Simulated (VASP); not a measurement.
SiMo5:

```
Si Mo
1.0
     3.22000    0.00000    0.00000
     0.00000    3.22000    0.00000
     0.00000    0.00000    9.66000
Si Mo
1 5
Direct
  0.00000 0.00000 0.00000
  0.00000 0.00000 0.66667
  0.50000 0.50000 0.83333
  0.00000 0.00000 0.33333
  0.50000 0.50000 0.16667
  0.50000 0.50000 0.50000
```

```yaml
Program: VASP 6.6.1
Task: relaxation of cell and atoms
Functional: PBE
Potentials_or_basis: VASP PAW PBE potentials, release 64 (Si, Mo_sv)
Cutoff: 600 eV
k_mesh: 5 × 5 × 2
Occupations: gaussian, width 0.2 eV
Spin: no spin polarisation
```

At the start: pressure -17.6 GPa; volume 16.69 Å³/atom.

Q: How do energy, volume and symmetry change on relaxing?

A: Over 12 steps the energy falls by 106.9 meV/atom and the volume is 15.27 Å³/atom (-8.5 %); space group P4/mmm (No. 123, to 0.1 Å) before and after.

The path:
```tsv
step	energy change (eV)	largest force (eV/Å)	pressure (GPa)	volume (Å³)
1	0.0000	0.2637	-17.62	100.16
2	2.3082	1.8484	68.23	75.82
3	-0.5227	0.5662	-1.04	92.09
4	-0.5252	0.5888	0.08	91.64
5	-0.5253	0.5981	0.55	91.48
6	-0.5849	0.4326	0.63	91.35
7	-0.6225	0.1154	2.48	90.84
8	-0.6349	0.1911	1.55	91.05
9	-0.6355	0.1589	1.69	91.02
10	-0.6100	0.0703	-4.94	93.59
11	-0.6401	0.1036	-0.27	91.73
12	-0.6414	0.0300	-0.03	91.62
```

Final structure:
```
Si Mo
1.0
     3.19212    0.00000    0.00000
     0.00000    3.19212    0.00000
     0.00000    0.00000    8.99182
Si Mo
1 5
Direct
  0.00000 0.00000 0.00000
  0.00000 0.00000 0.67250
  0.50000 0.50000 0.84321
  0.00000 0.00000 0.32750
  0.50000 0.50000 0.15679
  0.50000 0.50000 0.50000
```

Caveat: the k points lie up to 0.39 Å⁻¹ apart in the final cell, too coarse for converged energies and pressures of a metal.

The PBE cell relaxation behind this (6 atoms in its input) took 5.8 min on one MPI rank of Intel Xeon 6975P-C (Granite Rapids). Launch command: `mpirun -np 1 vasp_std > vasp.out`. The host was shared with other jobs, which can slow a run.
